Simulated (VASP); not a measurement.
# Br (Pm-3m) in VASP: a series of runs

Runs on Br. Level: r2SCAN. Tasks: single point, relaxation of cell and atoms.

All numbers are computed with VASP 6.6.1; they aren't measurements. Logs are shortened: lines on timing, memory, paths and dates and some standing lists are left out, and cuts for length are marked.

### Step 1. The cell of the first run

Symmetry: Pm-3m, No. 221, cubic system. The conventional cell has a = 2.658 Å, b = 2.658 Å, c = 2.658 Å, α = 90.00°, β = 90.00°, γ = 90.00°. Br (site symmetry m-3m) has 6 Br at 2.66 Å within 3.5 Å.

### Step 2. Single point, r2SCAN

POSCAR reads:

```
Br
1.0
    2.6582763606      0.0000000000      0.0000000000
    0.0000000000      2.6582763606      0.0000000000
    0.0000000000      0.0000000000      2.6582763606
Br
1
Direct
    0.0000000000      0.0000000000      0.0000000000
```

INCAR.step1 reads:

```
SYSTEM = Br
PREC = Accurate
ENCUT = 550
ISMEAR = -1
SIGMA = 0.1
LREAL = .False.
LASPH = .True.
NELM = 120
NBANDS = 10
GGA = PE
ALGO = Normal
EDIFF = 1E-5
LWAVE = .True.
LCHARG = .False.
GGA_COMPAT = .False.
```

INCAR.step2 reads:

```
SYSTEM = Br
PREC = Accurate
ENCUT = 550
EDIFF = 1E-6
ISMEAR = -1
SIGMA = 0.1
LREAL = .False.
LASPH = .True.
NELM = 120
ALGO = Normal
ISIF = 2
LWAVE = .False.
LCHARG = .False.
METAGGA = R2SCAN
LMIXTAU = .True.
NBANDS = 10
ISTART = 1
GGA_COMPAT = .False.
```

KPOINTS reads:

```
regular mesh
0
Gamma
  7 7 7
  0 0 0
```

Potentials or basis: VASP PAW PBE potentials, release 64 (Br).

The run is started by

```console
cat potpaw_PBE.64/Br/POTCAR > POTCAR
cp INCAR.step1 INCAR
mpirun -np 1 vasp_std > vasp.out
cp INCAR.step2 INCAR
mpirun -np 1 vasp_std > vasp.out
```

OUTCAR:

```text
SYSTEM = Br
   PREC = Accurate
   ENCUT = 550
   EDIFF = 1E-6
   ISMEAR = -1
   LREAL = .False.
   LASPH = .True.
   NELM = 120
   ISIF = 2
   METAGGA = R2SCAN
   ISTART = 1

 ion  position               nearest neighbor table
   1  0.000  0.000  0.000-

  LATTYP: Found a simple cubic cell.
 ALAT       =     2.6582763606

  Lattice vectors:

 A1 = (   2.6582763606,   0.0000000000,   0.0000000000)
 A2 = (   0.0000000000,   2.6582763606,   0.0000000000)
 A3 = (   0.0000000000,   0.0000000000,   2.6582763606)

Analysis of symmetry for initial positions (statically):
=====================================================================
 Subroutine PRICEL returns:
 Original cell was already a primitive cell.

 Routine SETGRP: Setting up the symmetry group for a
 simple cubic supercell.

 Subroutine GETGRP returns: Found 48 space group operations
 (whereof 48 operations were pure point group operations)
 out of a pool of 48 trial point group operations.

The static configuration has the point symmetry O_h .

Analysis of symmetry for dynamics (positions and initial velocities):
=====================================================================
 Subroutine PRICEL returns:
 Original cell was already a primitive cell.

 Routine SETGRP: Setting up the symmetry group for a
 simple cubic supercell.

 Subroutine GETGRP returns: Found 48 space group operations
 (whereof 48 operations were pure point group operations)
 out of a pool of 48 trial point group operations.

The dynamic configuration has the point symmetry O_h .

 Subroutine INISYM returns: Found 48 space group operations
 (whereof 48 operations are pure point group operations),
 and found     1 'primitive' translations

----------------------------------------------------------------------------------------

                                     Primitive cell

  volume of cell :      18.7845

  direct lattice vectors                    reciprocal lattice vectors
     2.658276361  0.000000000  0.000000000     0.376183611  0.000000000  0.000000000
     0.000000000  2.658276361  0.000000000     0.000000000  0.376183611  0.000000000
     0.000000000  0.000000000  2.658276361     0.000000000  0.000000000  0.376183611

  length of vectors
     2.658276361  2.658276361  2.658276361     0.376183611  0.376183611  0.376183611
[... 74 lines left out ...]
   EDIFF  = 0.1E-05   stopping-criterion for ELM
   LREAL  =      F    real-space projection
   EDIFFG = 0.1E-04   stopping-criterion for IOM
   NSW    =      0    number of steps for IOM
   IBRION =     -1    ionic relax: 0-MD 1-quasi-New 2-CG
   NFREE  =      0    steps in history (QN), initial steepest desc. (CG)
   ISIF   =      2    stress and relaxation
   ISYM   =      2    0-nonsym 1-usesym 2-fastsym
   POTIM  = 0.5000    time-step for ionic-motion
   TEBEG  =    0.0;   TEEND  =   0.0 temperature during run
   PSTRESS=    0.0 pullay stress
   NELECT =       7.0000    total number of electrons
   NUPDOWN=      -1.0000    fix difference up-down
   EMIN   =  10.00;   EMAX   =-10.00  energy-range for DOS
   EFERMI =   0.00;   METHOD = LEGACY
   ISMEAR =    -1;   SIGMA  =   0.10  broadening in eV -4-tet -1-fermi 0-gaus
   EFERMI_NEDOS =   21; number of points for ismear=-14 and -15
   IALGO  =     38    algorithm
   IMIX   =      4    mixing-type and parameters
     AMIX     =   0.40;   BMIX     =  1.00
     AMIX_MAG =   1.60;   BMIX_MAG =  1.00
  volume/ion in A,a.u.               =      18.78       126.76
  Fermi-wavevector in a.u.,A,eV,Ry     =   1.178078  2.226245 18.883088  1.387868
  Thomas-Fermi vector in A             =   2.314413
   LORBIT       =      0    0 simple, 1 ext, 2 COOP (PROOUT), +10 PAW based schemes
   METAGGA = R2SCAN    functional components
   LHFCALC =     F    Hartree Fock is set to
   AEXX    =    0.0000 exact exchange contribution
   IVDW    =     0    specifies the selected vdW correction
   LEPSILON=     F    determine dielectric tensor
   LRPA    =     F    only Hartree local field effects (RPA)
 non-spin polarized calculation
  energy-cutoff  :      550.00
  volume of cell :       18.78
 maximum number of plane-waves:       564
   NGX = 11   NGY = 11   NGZ = 11

 number of electron       6.9999997 magnetization

 Free energy of the ion-electron system (eV)
  ---------------------------------------------------
  ext. energy  EPLUGINS =         0.00000000
  ---------------------------------------------------
  free energy    TOTEN  =       -11.83148800 eV

  energy without entropy =      -11.81071853  energy(sigma->0) =      -11.82110327

 E-fermi :   6.7566     XC(G=0): -11.3882

 val. band max:        6.6053511801   @ k =   0.4286   0.2857   0.1429
 cond. band min:       6.7989780345   @ k =   0.1429   0.0000   0.0000
 fundamental gap:      0.1936268544
 Fermi energy:         6.7565646248

 k-point     1 :       0.0000    0.0000    0.0000
  band No.  band energies     occupation
      1     -13.7030      2.00000
      2       6.5480      1.77898
      3       6.5480      1.77898
      4       6.5480      1.77898
      5      14.5562      0.00000
      6      14.5562      0.00000
      7      15.3841      0.00000
      8      30.9758      0.00000
      9      30.9758      0.00000
     10      30.9758      0.00000
[... 235 lines left out ...]
 k-point    20 :       0.4286    0.4286    0.4286
  band No.  band energies     occupation
      1      -7.0230      2.00000
      2       1.1500      2.00000
      3       1.1500      2.00000
      4       1.3103      2.00000
      5      12.5367      0.00000
      6      13.1041      0.00000
      7      13.1041      0.00000
      8      19.1605      0.00000
      9      35.7790      0.00000
     10      35.7790      0.00000

------------------------ aborting loop because EDIFF is reached ----------------------------------------

  FORCE on cell =-STRESS in cart. coord.  units (eV):
  Direction    XX          YY          ZZ          XY          YZ          ZX
  --------------------------------------------------------------------------------------
  -------------------------------------------------------------------------------------
  Total        5.2627703      5.2627703      5.2627703     -0.0000000      0.0000000     -0.0000000
  in kB      448.8741658    448.8741658    448.8741658     -0.0000000      0.0000000     -0.0000000
  external PRESSURE =     448.8741658 kB  Pullay stress =       0.0000000 kB

 VOLUME and BASIS-vectors are now :
 -----------------------------------------------------------------------------
  energy-cutoff  :      550.00
  volume of cell :       18.78
      direct lattice vectors                 reciprocal lattice vectors
     2.658276361  0.000000000  0.000000000     0.376183611  0.000000000  0.000000000
     0.000000000  2.658276361  0.000000000     0.000000000  0.376183611  0.000000000
     0.000000000  0.000000000  2.658276361     0.000000000  0.000000000  0.376183611

 POSITION                                       TOTAL-FORCE (eV/Angst)
 -----------------------------------------------------------------------------------
      0.00000      0.00000      0.00000         0.000000      0.000000      0.000000
 -----------------------------------------------------------------------------------
    total drift:                                0.000000      0.000000      0.000000

  FREE ENERGIE OF THE ION-ELECTRON SYSTEM (eV)
  ---------------------------------------------------
  free  energy   TOTEN  =       -11.8314879972 eV

  energy  without entropy=      -11.8107185330  energy(sigma->0) =      -11.82110327
```

Wall time 12 s (1 thread of Intel Xeon (Emerald Rapids), shared host); peak memory 0.12 GiB.

Results:

* Free energy: -11.8315 eV
* Pressure: 44.9 GPa
* Band gap on the k mesh: zero (an odd number of electrons rules out a gap without spin polarisation)

Caveat: the cell stands under pressure; the PAW data sets were made with another functional, which shifts forces and pressure a little; an odd number of electrons without spin polarisation forces a metal; a magnetic or distorted state may lie lower.

### Step 3. Relaxation of cell and atoms, r2SCAN, target pressure 30 GPa, at which the enthalpy is minimised

This run uses another cell than the first one, of 28.65 Å³/atom.

POSCAR reads:

```
Br
1.0
    3.0600000000      0.0000000000      0.0000000000
    0.0000000000      3.0600000000      0.0000000000
    0.0000000000      0.0000000000      3.0600000000
Br
1
Direct
    0.0000000000      0.0000000000      0.0000000000
```

INCAR.step1 reads:

```
SYSTEM = Br
PREC = Accurate
ENCUT = 550
ISMEAR = -1
SIGMA = 0.1
LREAL = .FALSE.
LASPH = .TRUE.
NELM = 120
GGA = PE
ALGO = Normal
EDIFF = 1E-5
LWAVE = .TRUE.
LCHARG = .FALSE.
GGA_COMPAT = .FALSE.
IBRION = 2
ISIF = 3
EDIFFG = -0.005
NELMIN = 4
NSW = 100
```

INCAR.step2 reads:

```
SYSTEM = Br
PREC = Accurate
ENCUT = 550
EDIFF = 1E-7
ISMEAR = -1
SIGMA = 0.1
LREAL = .FALSE.
LASPH = .TRUE.
NELM = 120
ALGO = Normal
ISIF = 3
LWAVE = .FALSE.
LCHARG = .FALSE.
METAGGA = R2SCAN
LMIXTAU = .TRUE.
IBRION = 2
NSW = 60
EDIFFG = -0.02
PSTRESS = 300.0
ISTART = 1
GGA_COMPAT = .FALSE.
NELMIN = 4
```

KPOINTS reads:

```
regular mesh
0
G
  7 7 7
  0 0 0
```

Potentials or basis: VASP PAW PBE potentials, release 64 (Br).

The run is started by

```console
cat potpaw_PBE.64/Br/POTCAR > POTCAR
cp INCAR.step1 INCAR
mpirun -np 1 vasp_std > vasp.out
cp INCAR.step2 INCAR
mpirun -np 1 vasp_std > vasp.out
```

It took 2.3 min on 1 thread of Intel Xeon 8481C, shared host; peak memory 0.15 GiB.

Results (log left out):

| Quantity | Value |
| --- | --- |
| Free energy | -12.1982 eV |
| Relaxed volume | 20.37 Å³/atom |
| Relaxed cell | a = 2.731 Å, b = 2.731 Å, c = 2.731 Å, α = 90.00°, β = 90.00°, γ = 90.00° |
| Space group after relaxing (to 0.1 Å) | Pm-3m (No. 221) |
| Energy change on relaxing (the run minimises the enthalpy) | +572.9 meV/atom |
| Ionic steps | 17 |
| Pressure after relaxing | 30.0 GPa |
| Band gap on the k mesh | zero (an odd number of electrons rules out a gap without spin polarisation) |

The path:
| step | energy change (eV) | largest force (eV/Å) | pressure (GPa) | volume (Å³) |
| --- | --- | --- | --- | --- |
| 1 | 0.0000 | 0.0000 | 0.62 | 28.65 |
| 2 | 5.7826 | 0.0000 | 218.43 | 11.92 |
| 3 | 0.3295 | 0.0000 | 19.62 | 21.96 |
| 4 | 0.4863 | 0.0000 | 26.38 | 20.86 |
| 5 | 0.5767 | 0.0000 | 30.17 | 20.34 |
| 6 | 0.5494 | 0.0000 | 29.03 | 20.49 |
| 7 | 0.5508 | 0.0000 | 29.08 | 20.49 |
| 8 | 0.5550 | 0.0000 | 29.26 | 20.46 |
| 9 | 0.5551 | 0.0000 | 29.26 | 20.46 |
| 10 | 0.5553 | 0.0000 | 29.27 | 20.46 |
| 11 | 0.5557 | 0.0000 | 29.29 | 20.46 |
| 12 | 0.5565 | 0.0000 | 29.32 | 20.45 |
| 13 | 0.5582 | 0.0000 | 29.39 | 20.44 |
| 14 | 0.5615 | 0.0000 | 29.53 | 20.43 |
| 15 | 0.5683 | 0.0000 | 29.81 | 20.39 |
| 16 | 0.5819 | 0.0000 | 30.38 | 20.32 |
| 17 | 0.5729 | 0.0000 | 30.02 | 20.37 |

Final structure:
```xyz
1
Lattice="2.7308 0.0000 0.0000 0.0000 2.7308 0.0000 0.0000 0.0000 2.7308" Properties=species:S:1:pos:R:3 pbc="T T T"
Br    0.0000    0.0000    0.0000
```

Levels at points of the mesh, in eV from the Fermi level:
| k point | band 1 | band 2 | band 3 | band 4 | band 5 | band 6 | band 7 |
| --- | --- | --- | --- | --- | --- | --- | --- |
| (0.00, 0.00, 0.00) | -19.47 | -0.16 | -0.16 | -0.16 | 8.22 | 8.22 | 8.30 |

Caveat: the cell is relaxed towards a set pressure, so the run minimises the enthalpy, not the energy; the volume moved by over 15 % at a fixed basis, so the end points are rough; the PAW data sets were made with another functional, which shifts forces and pressure a little; an odd number of electrons without spin polarisation forces a metal; a magnetic or distorted state may lie lower.

### Step 4. Relaxation of cell and atoms, r2SCAN

This run uses another cell than the first one, of 28.65 Å³/atom.

POSCAR is that of step 3.

INCAR.step1 reads:

```
PREC = Accurate
ENCUT = 550
ISMEAR = -1
SIGMA = 0.1
LREAL = F
LASPH = T
NELM = 120
GGA = PE
ALGO = Normal
EDIFF = 1E-5
LWAVE = T
LCHARG = F
GGA_COMPAT = F
IBRION = 2
ISIF = 3
EDIFFG = -0.005
NELMIN = 4
NSW = 100
```

INCAR.step2 reads:

```
PREC = Accurate
ENCUT = 550
EDIFF = 1E-7
ISMEAR = -1
SIGMA = 0.1
LREAL = F
LASPH = T
NELM = 120
ALGO = Normal
ISIF = 3
LWAVE = F
LCHARG = F
METAGGA = R2SCAN
LMIXTAU = T
IBRION = 2
NSW = 60
EDIFFG = -0.02
ISTART = 1
GGA_COMPAT = F
NELMIN = 4
```

KPOINTS reads:

```
regular mesh
0
Gamma
  7 7 7
```

The run is started by

```console
cat potpaw_PBE.64/Br/POTCAR > POTCAR
cp INCAR.step1 INCAR
mpirun -np 1 vasp_std > vasp.out
cp INCAR.step2 INCAR
mpirun -np 1 vasp_std > vasp.out
```

Run time: 25 s. Hardware: 1 thread of Intel Xeon 8481C, shared host; peak memory 0.14 GiB.

The run converged. Its results:

| Quantity | Value |
| --- | --- |
| Free energy | -12.7720 eV |
| Relaxed volume | 29.11 Å³/atom |
| Relaxed cell | a = 3.076 Å, b = 3.076 Å, c = 3.076 Å, α = 90.00°, β = 90.00°, γ = 90.00° |
| Space group after relaxing (to 0.1 Å) | Pm-3m (No. 221) |
| Energy gained by relaxing | 1.0 meV/atom |
| Ionic steps | 2 |
| Pressure after relaxing | 0.1 GPa |
| Band gap on the k mesh | zero (an odd number of electrons rules out a gap without spin polarisation) |

The path:
| step | energy change (eV) | largest force (eV/Å) | pressure (GPa) | volume (Å³) |
| --- | --- | --- | --- | --- |
| 1 | 0.0000 | 0.0000 | 0.62 | 28.65 |
| 2 | -0.0010 | 0.0000 | 0.06 | 29.11 |

Final structure:
```
CELL_PARAMETERS angstrom
3.07636 0.00000 0.00000
0.00000 3.07636 0.00000
0.00000 0.00000 3.07636
ATOMIC_POSITIONS crystal
Br 0.00000 0.00000 0.00000
```

Levels at points of the mesh, in eV from the Fermi level:
```tsv
k point	band 1	band 2	band 3	band 4	band 5	band 6	band 7
(0.00, 0.00, 0.00)	-16.23	-0.04	-0.04	-0.04	7.23	9.65	9.65
```

Caveat: the PAW data sets were made with another functional, which shifts forces and pressure a little; an odd number of electrons without spin polarisation forces a metal; a magnetic or distorted state may lie lower.

### Step 5. Overview

```csv
task,cell,gap on the mesh (eV),pressure (GPa)
single point,"a = 2.658 Å, 1 atom",none,44.9
relaxation of cell and atoms,"relaxed to 30 GPa from a = 3.060 Å, 1 atom",none,30.0
relaxation of cell and atoms,"relaxed from a = 3.060 Å, 1 atom",none,0.1
```

Alike in all rows: level r2SCAN; potentials or basis VASP PAW PBE potentials, release 64 (Br); no spin polarisation; k mesh 7 × 7 × 7; cutoff (eV) 550; smearing fermi-dirac 0.1 eV.

Caveats: the PAW data sets were made with another functional, which shifts forces and pressure a little; an odd number of electrons without spin polarisation forces a metal; a magnetic or distorted state may lie lower; the cell stands under pressure (at least some runs); the cell is relaxed towards a set pressure, so the run minimises the enthalpy, not the energy (at least some runs); the volume moved by over 15 % at a fixed basis, so the end points are rough (at least some runs).

Total energies depend on the potentials used, so only differences within one code and one set of settings carry meaning.

The gap in the log of VASP goes by the Fermi energy; the results here count the filled bands.